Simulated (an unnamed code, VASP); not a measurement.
## TiN in VASP and in the unnamed code

Contents of POSCAR:

```
TiN
1.0
    0.0000000000      2.1162573850      2.1162573850
    2.1162573850      0.0000000000      2.1162573850
    2.1162573850      2.1162573850      0.0000000000
Ti N
1 1
Direct
    0.5000000000      0.5000000000      0.5000000000
    0.0000000000      0.0000000000      0.0000000000
```

The input INCAR.step1:

```
PREC = Accurate ; ENCUT = 1460
ISMEAR = 0 ; SIGMA = 0.05
LREAL = F ; LASPH = T
NELM = 120 ; NBANDS = 16
GGA = PE ; ALGO = Normal
EDIFF = 1E-5 ; LWAVE = T
LCHARG = F ; GGA_COMPAT = F
```

Contents of INCAR.step2:

```
PREC = Accurate ; ENCUT = 1460
EDIFF = 1E-6 ; ISMEAR = 0
SIGMA = 0.05 ; LREAL = F
LASPH = T ; NELM = 120
ALGO = Normal ; ISIF = 2
LWAVE = F ; LCHARG = F
METAGGA = R2SCAN ; LMIXTAU = T
NBANDS = 16 ; ISTART = 1
GGA_COMPAT = F
```

File KPOINTS:

```
regular mesh
0
Gamma
  14 14 14
```

Input for the unnamed code:

```yaml
crystal:
  lattice:
    - [0.0, 2.116257385, 2.116257385]
    - [2.116257385, 0.0, 2.116257385]
    - [2.116257385, 2.116257385, 0.0]
  atoms:
    - { symbol: Ti, position: [0.5, 0.5, 0.5] }
    - { symbol: "N", position: [0.0, 0.0, 0.0] }
basis:
  ecutwfc: 500
  ecutrho_ratio: 4
kpoints:
  mp_grid: { grid: [14, 14, 14] }
hamiltonian:
  xc: r2scan
scf:
  occupations: { method: gaussian, width: 0.05 }
output:
  forces: true
  stress: true
  eigenvalues: true
```

Alike in both runs: task single point; functional r2SCAN; k mesh 14 × 14 × 14; occupations gaussian, width 0.05 eV; no spin polarisation.

|  | VASP | unnamed code |
| --- | --- | --- |
| version | VASP 6.6.1 | unnamed code |
| potentials or method | VASP PAW PBE potentials, release 64 (Ti_sv, N_h) | scalar-relativistic, plane waves, PAW |
| plane-wave cutoff (eV) | 1460 | 500 |
| valence electrons in the cell | 17 | 17 |

|  | VASP | unnamed code | unnamed code less VASP |
| --- | --- | --- | --- |
| gap on the k mesh at the Fermi level (eV) | none | none | - |
| pressure (GPa) | 1.4 | 0.0 | -1.43 |

VASP's potentials were made for PBE, not for r2SCAN. A gap of «none» marks a metal or a gap that the smearing closes.

Time and hardware:

|  | VASP | unnamed code |
| --- | --- | --- |
| wall time | not given | 2.4 s |
| run on | 1 core | 2 threads |
| processor | Intel Xeon Platinum 8488C (Sapphire Rapids) | Arm Neoverse V1 |
| launch command | `mpirun -np 1 vasp_std > vasp.out` | `dft run input.yaml --threads 2 --pin off --max-ram 2662MiB --backend cpu --events-out ev --progress --plain --runs-dir out` |

Each run was timed once on a host shared with other jobs, which can slow it. A run may also have computed things that aren't shown. The unnamed code was a development build. These times show the scale of the cost.
